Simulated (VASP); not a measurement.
# Ga16N16F (a cell with a defect) in VASP: further runs, part 3 of 3

VASP 6.6.1. The steps go on from the part before.

## 5. Single point, LDA

INCAR

```
PREC     = Accurate       # precision mode
ENCUT    = 520            # plane-wave cutoff, eV
EDIFF    = 1E-6           # SCF threshold, eV
ISMEAR   = -1             # smearing method
SIGMA    = 0.01           # smearing width, eV
LREAL    = Auto         
LASPH    = T              # aspherical terms in the spheres
NELM     = 120            # most SCF steps
ALGO     = Normal         # electronic algorithm
ISIF     = 2              # what is computed and relaxed
LWAVE    = F              # write WAVECAR
LCHARG   = F              # write CHGCAR
GGA      = CA             # functional
NELECT   = 296.0        
NBANDS   = 170            # bands
GGA_COMPAT= F
```

KPOINTS

```
Automatic mesh
0
Gamma
  1 1 1
  0.25 0.25 0.25
```

POSCAR

```
Ga16N16F
1.0
    6.4372426900      0.0000000000      0.0000000000
   -3.2186213500      5.5748157000      0.0000000000
    0.0000000000      0.0000000000     10.4870679900
Ga N F
16 16 1
Direct
    0.3311538300      0.1654692900      0.2479886400
    0.1646948800      0.3337974300      0.5006193000
    0.3375063600      0.1674263200      0.7481447300
    0.1649493200      0.3318812800      1.0005455100
    0.3329854500      0.6673211500      0.2598313700
    0.1645848600      0.8355936900      0.5006206900
    0.3344736600      0.6658906500      0.7504304900
    0.1646717300      0.8358255200      0.9991940400
    0.8351339300      0.1651976200      0.2484978600
    0.6652122100      0.3351822700      0.4969000800
    0.8331640800      0.1672369400      0.7483746900
    0.6662026900      0.3343299100      0.9961199400
    0.8348746500      0.6691856500      0.2479903500
    0.6665125500      0.8358064700      0.5005528700
    0.8328853700      0.6629171900      0.7480668500
    0.6685765000      0.8353033300      1.0005910900
    0.3316088000      0.1676208400      0.4385990500
    0.1749220700      0.3491654100      0.1969799400
    0.3431709900      0.1725901600      0.9317491200
    0.1674678300      0.3324833600      0.6882173800
    0.3321742000      0.6682702200      0.4469306100
    0.1738668700      0.8268248200      0.1953610700
    0.3331559200      0.6675022800      0.9379269300
    0.1671747500      0.8330908200      0.6879919300
    0.8325773500      0.1682015500      0.4391790700
    0.6669730100      0.3334860700      0.1878154500
    0.8281904000      0.1719622000      0.9324331300
    0.6676388600      0.3328564900      0.6829256600
    0.8325502300      0.6688655800      0.4385248700
    0.6512359100      0.8253885400      0.1968730600
    0.8281883300      0.6573560300      0.9316768300
    0.6679889300      0.8332559800      0.6881272100
   -0.0007185800      0.0011398100      0.0750383600
```

Potentials or basis: VASP PAW LDA potentials, release 64 (Ga_d, N, F).

Command:

```bash
$ cat potpaw_LDA.64/Ga_d/POTCAR potpaw_LDA.64/N/POTCAR potpaw_LDA.64/F/POTCAR > POTCAR
$ mpirun -np 1 vasp_std > vasp.out
```

OUTCAR:

```text
PREC = Accurate
   ENCUT = 520
   EDIFF = 1E-6
   ISMEAR = -1
   LREAL = Auto
   LASPH = T
   NELM = 120
   ISIF = 2
   GGA = CA
   NELECT = 296.0

 ion  position               nearest neighbor table
   1  0.331  0.165  0.248-  22 1.97  18 1.97  26 1.98  17 2.00
   2  0.165  0.334  0.501-  21 1.95  25 1.96  20 1.97  17 1.97
   3  0.338  0.167  0.748-  19 1.93  28 1.96  24 1.97  20 1.97
   4  0.165  0.332  0.001-  23 1.98  33 2.00  27 2.01  19 2.02  18 2.06
   5  0.333  0.667  0.260-  18 1.89  30 1.89  22 1.90  21 1.96
   6  0.165  0.836  0.501-  21 1.95  17 1.96  29 1.96  24 1.97
   7  0.334  0.666  0.750-  23 1.97  20 1.97  32 1.97  24 1.98
   8  0.165  0.836  0.999-  23 1.98  31 2.01  19 2.01  33 2.01  22 2.06
   9  0.835  0.165  0.248-  18 1.97  30 1.97  26 1.98  25 2.00
  10  0.665  0.335  0.497-  28 1.95  17 1.96  29 1.96  25 1.96
  11  0.833  0.167  0.748-  27 1.93  32 1.97  20 1.97  28 1.97
  12  0.666  0.334  0.996-  19 1.92  31 1.92  27 1.93  26 2.01
  13  0.835  0.669  0.248-  22 1.97  30 1.97  26 1.97  29 2.00
  14  0.667  0.836  0.501-  21 1.95  25 1.96  29 1.97  32 1.97
  15  0.833  0.663  0.748-  31 1.93  28 1.96  24 1.97  32 1.97
  16  0.669  0.835  0.001-  23 1.98  33 2.00  27 2.01  31 2.02  30 2.06
  17  0.332  0.168  0.439-  10 1.96   6 1.96   2 1.97   1 2.00
  18  0.175  0.349  0.197-   5 1.89   1 1.97   9 1.97   4 2.06
  19  0.343  0.173  0.932-  12 1.92   3 1.93   8 2.01   4 2.02
  20  0.167  0.332  0.688-   2 1.97  11 1.97   7 1.97   3 1.97
  21  0.332  0.668  0.447-  14 1.95   2 1.95   6 1.95   5 1.96
  22  0.174  0.827  0.195-   5 1.90   1 1.97  13 1.97   8 2.06
[... 8 lines left out ...]
  31  0.828  0.657  0.932-  12 1.92  15 1.93   8 2.01  16 2.02
  32  0.668  0.833  0.688-  11 1.97  14 1.97   7 1.97  15 1.97
  33  0.999  0.001  0.075-  16 2.00   4 2.00   8 2.01

  LATTYP: Found a hexagonal cell.
 ALAT       =     6.4372426900
 C/A-ratio  =     1.6291242221

  Lattice vectors:

 A1 = (   6.4372426900,   0.0000000000,   0.0000000000)
 A2 = (  -3.2186213500,   5.5748157000,   0.0000000000)
 A3 = (   0.0000000000,   0.0000000000,  10.4870679900)

Analysis of symmetry for initial positions (statically):
[... 191 lines left out ...]
  Thomas-Fermi vector in A             =   2.621254
   LORBIT       =      0    0 simple, 1 ext, 2 COOP (PROOUT), +10 PAW based schemes
   GGA     = CA    functional components
   LHFCALC =     F    Hartree Fock is set to
   AEXX    =    0.0000 exact exchange contribution
   IVDW    =     0    specifies the selected vdW correction
   LEPSILON=     F    determine dielectric tensor
   LRPA    =     F    only Hartree local field effects (RPA)
 non-spin polarized calculation
  energy-cutoff  :      520.00
  volume of cell :      376.34
 maximum number of plane-waves:     10144
   NGX = 23   NGY = 23   NGZ = 39

 number of electron     295.9999927 magnetization

 Free energy of the ion-electron system (eV)
  ---------------------------------------------------
  ext. energy  EPLUGINS =         0.00000000
  ---------------------------------------------------
  free energy    TOTEN  =      -223.23561770 eV

  energy without entropy =     -223.23561770  energy(sigma->0) =     -223.23561770

 E-fermi :   4.7972     XC(G=0): -12.1250

 val. band max:        4.5380578895   @ k =  -0.2500  -0.2500   0.2500
 cond. band min:       8.8430248420   @ k =   0.2500   0.5000   0.2500
 fundamental gap:      4.3049669526
 Fermi energy:         4.7971597104

 k-point     1 :       0.2500    0.2500    0.2500
  band No.  band energies     occupation
      1     -18.0667      2.00000
      2     -10.4486      2.00000
      3     -10.2285      2.00000
      4     -10.1958      2.00000
      5     -10.1716      2.00000
      6     -10.0691      2.00000
[... 967 lines left out ...]
    159      10.7535      0.00000
    160      10.8192      0.00000
 [bands above 160 left out]

------------------------ aborting loop because EDIFF is reached ----------------------------------------

  FORCE on cell =-STRESS in cart. coord.  units (eV):
  Direction    XX          YY          ZZ          XY          YZ          ZX
  --------------------------------------------------------------------------------------
  -------------------------------------------------------------------------------------
  Total       -8.6649248     -8.5720974     -0.6694552      0.0798914     -0.0356846      0.1110675
  in kB      -36.8884918    -36.4933050     -2.8500180      0.3401154     -0.1519172      0.4728387
  external PRESSURE =     -25.4106049 kB  Pullay stress =       0.0000000 kB

 VOLUME and BASIS-vectors are now :
 -----------------------------------------------------------------------------
  energy-cutoff  :      520.00
  volume of cell :      376.34
      direct lattice vectors                 reciprocal lattice vectors
     6.437242690  0.000000000  0.000000000     0.155346015  0.089689064  0.000000000
    -3.218621350  5.574815700  0.000000000     0.000000000  0.179378127  0.000000000
     0.000000000  0.000000000 10.487067990     0.000000000  0.000000000  0.095355537

 POSITION                                       TOTAL-FORCE (eV/Angst)
 -----------------------------------------------------------------------------------
      1.59913      0.92246      2.60067        -0.059501      0.022145     -0.007155
     -0.01419      1.86086      5.25003         0.067765     -0.006865      0.019757
      1.63373      0.93337      7.84584        -0.050483      0.032554      0.015254
     -0.00638      1.85018      0.00572         0.024595     -0.183374      0.019638
     -0.00435      3.72019      2.72487        -0.051897      0.040266     -0.051796
     -1.62999      4.65828      5.25004         0.068911     -0.036256      0.010362
[... 25 lines left out ...]
      1.61807      4.64525      7.21644         0.001167     -0.009143     -0.029618
      6.42895      0.00635      0.78693         0.024106     -0.009716     -0.085814
 -----------------------------------------------------------------------------------
    total drift:                               -0.001986      0.002643     -0.021190

  FREE ENERGIE OF THE ION-ELECTRON SYSTEM (eV)
  ---------------------------------------------------
  free  energy   TOTEN  =      -223.2356176982 eV

  energy  without entropy=     -223.2356176982  energy(sigma->0) =     -223.23561770
```

It took 26 min on 1 thread of AMD EPYC 7R13 (Zen 3), shared host; peak memory 0.47 GiB.

What came out:

- Free energy: -223.2356 eV
- Largest force: 0.189 eV/Å

Forces on the atoms (eV/Å):
```
Ga  -0.060  0.022 -0.007
Ga   0.068 -0.007  0.020
Ga  -0.050  0.033  0.015
Ga   0.025 -0.183  0.020
Ga  -0.052  0.040 -0.052
Ga   0.069 -0.036  0.010
Ga  -0.044  0.032  0.019
Ga  -0.107  0.070  0.098
Ga  -0.018  0.012 -0.033
Ga   0.055 -0.030  0.029
Ga  -0.058  0.042  0.064
Ga   0.071 -0.044 -0.072
Ga  -0.039  0.049 -0.013
Ga   0.044 -0.043  0.023
Ga  -0.055  0.034  0.019
Ga   0.172  0.076  0.014
N   -0.001  0.012  0.030
N   -0.035 -0.132 -0.063
N   -0.035 -0.011  0.049
N   -0.014 -0.004 -0.037
N   -0.010 -0.001 -0.045
N    0.022 -0.030  0.092
N    0.003 -0.013 -0.041
N   -0.004  0.009  0.012
N    0.004 -0.020 -0.039
N    0.011 -0.008  0.016
N   -0.046  0.037 -0.067
N   -0.008  0.000  0.005
N    0.005 -0.013  0.040
N    0.086  0.095 -0.044
N   -0.025  0.030  0.054
N    0.001 -0.009 -0.030
F    0.024 -0.010 -0.086
```

Levels at points of the mesh, in eV from the Fermi level:
```csv
k point,band 144,band 145,band 146,band 147,band 148,band 149,band 150,band 151,band 152,band 153
"(0.25, 0.25, 0.25)",-0.84,-0.59,-0.56,-0.43,-0.26,4.05,4.78,4.87,5.00,5.06
```

Caveat: the k points lie up to 0.56 Å⁻¹ apart; the cell carries a net charge on a neutralising background, which shifts energy and pressure; the cell is charged against a uniform background, so pressure and absolute levels hang on convention.

## 6. Single point, LDA

INCAR

```
  PREC = Accurate
  ENCUT = 520
  EDIFF = 1E-6
  ISMEAR = -1
  SIGMA = 0.01
  LREAL = Auto
  LASPH = T
  NELM = 120
  ALGO = Normal
  ISIF = 2
  LWAVE = F
  LCHARG = F
  GGA = CA
  NELECT = 296.0
  NBANDS = 170
  GGA_COMPAT = F
```

KPOINTS is that of step 5.

POSCAR

```
Ga16N16F
1.0
    6.4372426900      0.0000000000      0.0000000000
   -3.2186213500      5.5748157000      0.0000000000
    0.0000000000      0.0000000000     10.4870679900
Ga N F
16 16 1
Direct
    0.3298666000      0.1641996500      0.2501567500
    0.1644387000      0.3336754300      0.5032614000
    0.3439650100      0.1707277500      0.7550111900
    0.1654663500      0.3347263700      0.9951591400
    0.3338546100      0.6658147600      0.2495873600
    0.1647341800      0.8351784300      0.5029690200
    0.3341794600      0.6660681600      0.7498418600
    0.1666996800      0.8332999800      0.9949913800
    0.8349802300      0.1645233900      0.2499513900
    0.6649709700      0.3350313000      0.4969365700
    0.8295960900      0.1705949500      0.7553388800
    0.6656574500      0.3341358500      1.0127279300
    0.8355674400      0.6697008200      0.2500998300
    0.6663163800      0.8355341000      0.5032406800
    0.8295346300      0.6563033500      0.7549837100
    0.6650977100      0.8339713700      0.9951146200
    0.3293290000      0.1665136100      0.4388239800
    0.1666471600      0.3335894500      0.1877546300
    0.3720342900      0.1877937100      0.9377740200
    0.1661584800      0.3308342700      0.6909128500
    0.3323940000      0.6676897500      0.4398626700
    0.1673150400      0.8326784800      0.1881773800
    0.3326958000      0.6672655500      0.9363861500
    0.1661469800      0.8340491200      0.6902867300
    0.8332877300      0.1667922200      0.4387827900
    0.6663157100      0.3333338200      0.1986733100
    0.8125403100      0.1871412800      0.9380313200
    0.6674089700      0.3329026100      0.6811537100
    0.8335426700      0.6706779700      0.4387340500
    0.6661885300      0.8327700900      0.1877344100
    0.8123172100      0.6276300000      0.9376019700
    0.6695797600      0.8344096300      0.6908838100
   -0.0019775300      0.0017502400     -0.0534348800
```

Potentials or basis: VASP PAW LDA potentials, release 64 (Ga_d, N, F).

Command:

```bash
$ cat potpaw_LDA.64/Ga_d/POTCAR potpaw_LDA.64/N/POTCAR potpaw_LDA.64/F/POTCAR > POTCAR
$ mpirun -np 1 vasp_std > vasp.out
```

Run time: 24 min. Hardware: 1 thread of AMD EPYC 7R13 (Zen 3), shared host; peak memory 0.47 GiB.

The run converged. Its results:

```
Free energy   : -220.2032 eV
Largest force : 0.408 eV/Å
```

Forces on the atoms (eV/Å):
```
Ga  -0.044  0.055 -0.012
Ga   0.051 -0.039 -0.002
Ga  -0.058  0.032  0.045
Ga   0.055 -0.067 -0.016
Ga  -0.052  0.037 -0.019
Ga   0.049 -0.022 -0.005
Ga  -0.046  0.030  0.031
Ga  -0.207  0.121 -0.038
Ga  -0.058  0.036  0.011
Ga   0.074 -0.041  0.038
Ga  -0.074  0.051  0.031
Ga   0.013 -0.009 -0.236
Ga  -0.061  0.021 -0.009
Ga   0.064 -0.018 -0.004
Ga  -0.059  0.034  0.034
Ga   0.087 -0.003 -0.013
N    0.008  0.007  0.003
N    0.022 -0.018  0.059
N   -0.063 -0.124  0.007
N   -0.002  0.026 -0.038
N   -0.011  0.001  0.014
N   -0.008 -0.007 -0.012
N    0.008 -0.010 -0.025
N    0.027 -0.013  0.043
N    0.001 -0.008 -0.004
N    0.032 -0.020 -0.069
N   -0.130  0.073 -0.029
N   -0.007  0.000  0.045
N   -0.008 -0.015  0.015
N    0.012  0.001  0.058
N    0.071  0.130  0.027
N   -0.024 -0.039 -0.036
F    0.337 -0.203  0.107
```

Levels at points of the mesh, in eV from the Fermi level:
```csv
k point,band 146,band 147,band 148,band 149,band 150,band 151
"(0.25, 0.25, 0.25)",-1.93,-1.21,-0.32,2.31,3.03,3.12
```

Caveat: the k points lie up to 0.56 Å⁻¹ apart; the cell carries a net charge on a neutralising background, which shifts energy and pressure; the cell is charged against a uniform background, so pressure and absolute levels hang on convention.
